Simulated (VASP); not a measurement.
# Te in VASP: single point with PBE

Aim: the single point of Te with PBE.

Program: VASP 6.6.1. These are calculated values, not measurements. Logs are shortened: lines on timing, memory, paths and dates and some standing lists are left out, and cuts for length are marked.

### 1 The cell of the first run

The cell holds a sublattice, 1 atom: a = 4.299 Å, b = 4.299 Å, c = 4.299 Å, α = 60.00°, β = 60.00°, γ = 60.00°.

### 2 Single point, PBE, collinear spin

INCAR

```
  PREC = Accurate
  ENCUT = 400
  EDIFF = 1E-6
  ISMEAR = 0
  SIGMA = 0.1
  LREAL = False
  LASPH = True
  NELM = 200
  ALGO = Normal
  ISIF = 2
  LWAVE = False
  LCHARG = False
  ISPIN = 2
  MAGMOM = 1
  LORBIT = 11
  GGA = PE
  NBANDS = 13
  GGA_COMPAT = False
```

KPOINTS

```
regular mesh
0
Gamma
  8 8 8
```

POSCAR

```
Te
1.0
    0.0000000000      3.0400000000      3.0400000000
    3.0400000000      0.0000000000      3.0400000000
    3.0400000000      3.0400000000      0.0000000000
Te
1
Direct
    0.0000000000      0.0000000000      0.0000000000
```

Potentials or basis: VASP PAW PBE potentials, release 64 (Te).

On the command line:

```
$ cat potpaw_PBE.64/Te/POTCAR > POTCAR
$ mpirun -np 1 vasp_std > vasp.out
```

OUTCAR:

```text
PREC = Accurate
   ENCUT = 400
   EDIFF = 1E-6
   ISMEAR = 0
   LREAL = False
   LASPH = True
   NELM = 200
   ISIF = 2
   ISPIN = 2
   LORBIT = 11
   GGA = PE

 ion  position               nearest neighbor table
   1  0.000  0.000  0.000-

  LATTYP: Found a face centered cubic cell.
 ALAT       =     6.0800000000

  Lattice vectors:

 A1 = (   0.0000000000,   3.0400000000,   3.0400000000)
 A2 = (   3.0400000000,   0.0000000000,   3.0400000000)
 A3 = (   3.0400000000,   3.0400000000,   0.0000000000)

Analysis of symmetry for initial positions (statically):
=====================================================================
 Subroutine PRICEL returns:
 Original cell was already a primitive cell.

 Routine SETGRP: Setting up the symmetry group for a
 face centered cubic supercell.

 Subroutine GETGRP returns: Found 48 space group operations
 (whereof 48 operations were pure point group operations)
 out of a pool of 48 trial point group operations.

The static configuration has the point symmetry O_h .

Analysis of symmetry for dynamics (positions and initial velocities):
=====================================================================
 Subroutine PRICEL returns:
 Original cell was already a primitive cell.

 Routine SETGRP: Setting up the symmetry group for a
 face centered cubic supercell.

 Subroutine GETGRP returns: Found 48 space group operations
 (whereof 48 operations were pure point group operations)
 out of a pool of 48 trial point group operations.

The dynamic configuration has the point symmetry O_h .

Analysis of structural, dynamic, and magnetic symmetry:
=====================================================================
 Subroutine PRICEL returns:
 Original cell was already a primitive cell.

 Routine SETGRP: Setting up the symmetry group for a
 face centered cubic supercell.

 Subroutine GETGRP returns: Found 48 space group operations
 (whereof 48 operations were pure point group operations)
 out of a pool of 48 trial point group operations.

The overall configuration has the point symmetry O_h .

 Subroutine INISYM returns: Found 48 space group operations
 (whereof 48 operations are pure point group operations),
 and found     1 'primitive' translations

----------------------------------------------------------------------------------------

                                     Primitive cell

  volume of cell :      56.1889

  direct lattice vectors                    reciprocal lattice vectors
     0.000000000  3.040000000  3.040000000    -0.164473684  0.164473684  0.164473684
     3.040000000  0.000000000  3.040000000     0.164473684 -0.164473684  0.164473684
[... 116 lines left out ...]
  energy-cutoff  :      400.00
  volume of cell :       56.19
 maximum number of plane-waves:      1036
   NGX = 13   NGY = 13   NGZ = 13

 number of electron       6.0000000 magnetization       0.8358864

 Free energy of the ion-electron system (eV)
  ---------------------------------------------------
  ext. energy  EPLUGINS =         0.00000000
  ---------------------------------------------------
  free energy    TOTEN  =        -1.59114648 eV

  energy without entropy =       -1.57975101  energy(sigma->0) =       -1.58544874

 E-fermi :   0.7780     XC(G=0):  -7.2193

 val. band max:        0.7324187292   @ k =   0.1250   0.1250   0.0000
 cond. band min:       0.7811243071   @ k =   0.3750   0.1250   0.0000
 fundamental gap:      0.0487055779
 Fermi energy:         0.7779992744

 spin component 1

 k-point     1 :       0.0000    0.0000    0.0000
  band No.  band energies     occupation
      1      -9.8701      1.00000
      2       1.3334      0.00000
      3       1.3334      0.00000
      4       1.3334      0.00000
      5       5.8424      0.00000
      6       9.3270      0.00000
      7       9.3270      0.00000
      8       9.3270      0.00000
      9      11.4374      0.00000
     10      11.9040      0.00000
     11      11.9040      0.00000
     12      13.9431      0.00000
     13      13.9431      0.00000
[... 356 lines left out ...]
      2      -1.3703      1.00000
      3      -0.0196      1.00000
      4       0.6330      0.97983
      5       7.6410      0.00000
      6       7.7456      0.00000
      7      10.1304      0.00000
      8      10.2080      0.00000
      9      12.5243      0.00000
     10      13.5864      0.00000
     11      14.8762      0.00000
     12      15.1042      0.00000
     13      17.5105      0.00000

 [... further k-points ...]

 spin component 2

 k-point     1 :       0.0000    0.0000    0.0000
  band No.  band energies     occupation
      1      -9.3367      1.00000
      2       1.9369      0.00000
      3       1.9369      0.00000
      4       1.9369      0.00000
      5       6.0303      0.00000
      6       9.7122      0.00000
      7       9.7122      0.00000
      8       9.7122      0.00000
      9      11.5818      0.00000
     10      12.3780      0.00000
     11      12.3780      0.00000
     12      14.2332      0.00000
     13      14.2332      0.00000
[... 356 lines left out ...]
      2      -0.8830      1.00000
      3       0.5168      0.99989
      4       1.2064      0.00000
      5       7.9535      0.00000
      6       8.0389      0.00000
      7      10.5154      0.00000
      8      10.5413      0.00000
      9      12.8914      0.00000
     10      13.8884      0.00000
     11      15.1932      0.00000
     12      15.5338      0.00000
     13      17.9268      0.00000

 [... further k-points ...]
[... 5 lines left out ...]
  --------------------------------------------------------------------------------------
  -------------------------------------------------------------------------------------
  Total       -1.9384116     -1.9384116     -1.9384116     -0.0000000      0.0000000      0.0000000
  in kB      -55.2720847    -55.2720847    -55.2720847     -0.0000000      0.0000000      0.0000000
  external PRESSURE =     -55.2720847 kB  Pullay stress =       0.0000000 kB

 VOLUME and BASIS-vectors are now :
 -----------------------------------------------------------------------------
  energy-cutoff  :      400.00
  volume of cell :       56.19
      direct lattice vectors                 reciprocal lattice vectors
     0.000000000  3.040000000  3.040000000    -0.164473684  0.164473684  0.164473684
     3.040000000  0.000000000  3.040000000     0.164473684 -0.164473684  0.164473684
     3.040000000  3.040000000  0.000000000     0.164473684  0.164473684 -0.164473684

 POSITION                                       TOTAL-FORCE (eV/Angst)
 -----------------------------------------------------------------------------------
      0.00000      0.00000      0.00000         0.000000     -0.000000      0.000000
 -----------------------------------------------------------------------------------
    total drift:                                0.000000      0.000000      0.000000

  FREE ENERGIE OF THE ION-ELECTRON SYSTEM (eV)
  ---------------------------------------------------
  free  energy   TOTEN  =        -1.5911464759 eV

  energy  without entropy=       -1.5797510126  energy(sigma->0) =       -1.58544874

 total charge

# of ion       s       p       d       tot
------------------------------------------
    1        1.429   1.713   0.004   3.146

 magnetization (x)

# of ion       s       p       d       tot
------------------------------------------
    1        0.009   0.444   0.001   0.453
```

Wall time 11 s (1 thread of Intel Xeon 6975P-C (Granite Rapids), shared host); peak memory 0.17 GiB.

Results:

```yaml
Free_energy: -1.5911 eV
Pressure: -5.5 GPa
Net_moment: 0.84 μB per cell
Site_moments: Te +0.45 μB
Valence_electrons_inside_the_program's_atomic_spheres: Te 3.15
```

Caveat: spin-orbit coupling is left out, which moves the levels of the heavy elements.
